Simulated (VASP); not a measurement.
# SiGe3 (P-4m2) in VASP: further runs, part 2 of 2

VASP 6.6.1.

## Step 4: Single point, PBE

This run uses another cell than the first one, of 22.85 Å³/atom, 1.064 times its volume.

Contents of INCAR:

```
SYSTEM = SiGe3
PREC = Accurate
ENCUT = 520
EDIFF = 1E-7
ISMEAR = 0
SIGMA = 0.01
LREAL = .False.
LASPH = .True.
NELM = 80
ALGO = Normal
ISIF = 2
LWAVE = .False.
LCHARG = .True.
GGA = PE
LELF = .True.
LVHAR = .True.
NBANDS = 31
```

Contents of KPOINTS:

```
regular mesh
0
Gamma
  6 6 4
  0 0 0
```

Contents of POSCAR:

```
SiGe3
1.0
    4.0190301947      0.0000000000      0.0000000000
    0.0000000000      4.0190301947      0.0000000000
    0.0000000000      0.0000000000      5.6578734330
Si Ge
1 3
Direct
    0.0000000000      0.0000000000      0.0000000000
    0.0000000000      0.5000000000      0.2435039931
    0.5000000000      0.5000000000      0.5000000000
    0.5000000000      0.0000000000      0.7564960069
```

Potentials or basis: VASP PAW PBE potentials, release 64 (Si, Ge_d).

Command:

```bash
cat potpaw_PBE.64/Si/POTCAR potpaw_PBE.64/Ge_d/POTCAR > POTCAR
mpirun -np 1 vasp_std > vasp.out
```

OUTCAR:

```text
SYSTEM = SiGe3
   PREC = Accurate
   ENCUT = 520
   EDIFF = 1E-7
   ISMEAR = 0
   LREAL = .False.
   LASPH = .True.
   NELM = 80
   ISIF = 2
   GGA = PE

 ion  position               nearest neighbor table
   1  0.000  0.000  0.000-   2 2.44   4 2.44   2 2.44   4 2.44
   2  0.000  0.500  0.244-   1 2.44   1 2.44   3 2.48   3 2.48
   3  0.500  0.500  0.500-   2 2.48   4 2.48   4 2.48   2 2.48
   4  0.500  0.000  0.756-   1 2.44   1 2.44   3 2.48   3 2.48

  LATTYP: Found a simple tetragonal cell.
 ALAT       =     4.0190301947
 C/A-ratio  =     1.4077708201

  Lattice vectors:

 A1 = (   4.0190301947,   0.0000000000,   0.0000000000)
 A2 = (   0.0000000000,   4.0190301947,   0.0000000000)
 A3 = (   0.0000000000,   0.0000000000,   5.6578734330)

Analysis of symmetry for initial positions (statically):
=====================================================================
 Subroutine PRICEL returns:
 Original cell was already a primitive cell.

 Routine SETGRP: Setting up the symmetry group for a
 simple tetragonal supercell.

 Subroutine GETGRP returns: Found  8 space group operations
 (whereof  8 operations were pure point group operations)
 out of a pool of 16 trial point group operations.

The static configuration has the point symmetry D_2d.

Analysis of symmetry for dynamics (positions and initial velocities):
=====================================================================
 Subroutine PRICEL returns:
 Original cell was already a primitive cell.

 Routine SETGRP: Setting up the symmetry group for a
 simple tetragonal supercell.

 Subroutine GETGRP returns: Found  8 space group operations
 (whereof  8 operations were pure point group operations)
 out of a pool of 16 trial point group operations.

The dynamic configuration has the point symmetry D_2d.

 Subroutine INISYM returns: Found  8 space group operations
[... 118 lines left out ...]
   IALGO  =     38    algorithm
   IMIX   =      4    mixing-type and parameters
     AMIX     =   0.40;   BMIX     =  1.00
     AMIX_MAG =   1.60;   BMIX_MAG =  1.00
  volume/ion in A,a.u.               =      22.85       154.18
  Fermi-wavevector in a.u.,A,eV,Ry     =   1.302253  2.460902 23.073631  1.695864
  Thomas-Fermi vector in A             =   2.433334
   LORBIT       =      0    0 simple, 1 ext, 2 COOP (PROOUT), +10 PAW based schemes
   GGA     = PE    functional components
   LHFCALC =     F    Hartree Fock is set to
   AEXX    =    0.0000 exact exchange contribution
   IVDW    =     0    specifies the selected vdW correction
   LEPSILON=     F    determine dielectric tensor
   LRPA    =     F    only Hartree local field effects (RPA)
 non-spin polarized calculation
 Gauss-broadening in eV      SIGMA  =   0.01
  energy-cutoff  :      520.00
  volume of cell :       91.39
 maximum number of plane-waves:      2486
 NGX is ok and might be reduce to    30
   NGX = 15   NGY = 15   NGZ = 21

 number of electron      45.9999958 magnetization

 Free energy of the ion-electron system (eV)
  ---------------------------------------------------
  ext. energy  EPLUGINS =         0.00000000
  ---------------------------------------------------
  free energy    TOTEN  =       -18.88858552 eV

  energy without entropy =      -18.88858552  energy(sigma->0) =      -18.88858552

 E-fermi :   4.9248     XC(G=0):  -9.6350

 val. band max:        4.8086981345   @ k =   0.0000   0.0000   0.0000
 cond. band min:       4.9888294283   @ k =   0.5000   0.0000   0.5000
 fundamental gap:      0.1801312938
 Fermi energy:         4.9248256448

 k-point     1 :       0.0000    0.0000    0.0000
  band No.  band energies     occupation
      1     -19.8329      2.00000
      2     -19.8329      2.00000
      3     -19.7875      2.00000
      4     -19.7748      2.00000
      5     -19.7447      2.00000
      6     -19.6767      2.00000
[... 805 lines left out ...]
     30      11.9277      0.00000
     31      12.1708      0.00000

 [... further k-points ...]

------------------------ aborting loop because EDIFF is reached ----------------------------------------

  FORCE on cell =-STRESS in cart. coord.  units (eV):
  Direction    XX          YY          ZZ          XY          YZ          ZX
  --------------------------------------------------------------------------------------
  -------------------------------------------------------------------------------------
  Total       -0.0372004     -0.0372004     -0.0355979      0.0000000      0.0000000     -0.0000000
  in kB       -0.6521724     -0.6521724     -0.6240782      0.0000000      0.0000000     -0.0000000
  external PRESSURE =      -0.6428077 kB  Pullay stress =       0.0000000 kB

 VOLUME and BASIS-vectors are now :
 -----------------------------------------------------------------------------
  energy-cutoff  :      520.00
  volume of cell :       91.39
      direct lattice vectors                 reciprocal lattice vectors
     4.019030195  0.000000000  0.000000000     0.248816245  0.000000000  0.000000000
     0.000000000  4.019030195  0.000000000     0.000000000  0.248816245  0.000000000
     0.000000000  0.000000000  5.657873433     0.000000000  0.000000000  0.176744852

 POSITION                                       TOTAL-FORCE (eV/Angst)
 -----------------------------------------------------------------------------------
      0.00000      0.00000      0.00000         0.000000      0.000000      0.000000
      0.00000      2.00952      1.37771         0.000000      0.000000     -0.003455
      2.00952      2.00952      2.82894         0.000000     -0.000000      0.000000
      2.00952      0.00000      4.28016         0.000000      0.000000      0.003455
 -----------------------------------------------------------------------------------
    total drift:                                0.000000      0.000000      0.000000

  FREE ENERGIE OF THE ION-ELECTRON SYSTEM (eV)
  ---------------------------------------------------
  free  energy   TOTEN  =       -18.8885855221 eV

  energy  without entropy=      -18.8885855221  energy(sigma->0) =      -18.88858552
```

stdout:

```text
POSCAR found type information on POSCAR SiGe
 POSCAR found :  2 types and       4 ions
 scaLAPACK will be used
 LDA part: xc-table for (Slater+PW92), standard interpolation
 POSCAR, INCAR and KPOINTS ok, starting setup
 FFT: planning ... GRIDC
 FFT: planning ... GRID_SOFT
 FFT: planning ... GRID
 WAVECAR not read
 entering main loop
```

Run time: 73 s. Hardware: 1 thread of Intel Xeon Platinum 8488C (Sapphire Rapids), shared host; peak memory 0.22 GiB.

What came out:

```
Free energy            : -18.8886 eV
Pressure               : -0.1 GPa
Largest force          : 0.003 eV/Å
Band gap on the k mesh : 0.18 eV, indirect (least direct gap 0.43 eV)
```

Forces in eV/Å, atoms in the order of the input:
```
Si   0.000  0.000  0.000
Ge   0.000  0.000 -0.003
Ge   0.000  0.000  0.000
Ge   0.000  0.000  0.003
```

A k mesh can miss the band edges.

## Step 5: The runs side by side

| cell | gap on the mesh (eV) | pressure (GPa) | largest force (eV/Å) |
| --- | --- | --- | --- |
| a = 3.937, b = 3.937, c = 5.542 Å, 4 atoms | 0.37 | 4.7 | 0.01 |
| a = 3.978, b = 3.978, c = 5.601 Å, 4 atoms | 0.27 | 2.1 | 0.01 |
| a = 4.019, b = 4.019, c = 5.658 Å, 4 atoms | 0.18 | -0.1 | - |

Alike in all rows: task single point; level PBE; potentials or basis VASP PAW PBE potentials, release 64 (Si, Ge_d); no spin polarisation; k mesh 6 × 6 × 4; cutoff (eV) 520; smearing gaussian 0.01 eV.

Total energies depend on the potentials used, so only differences within one code and one set of settings carry meaning.
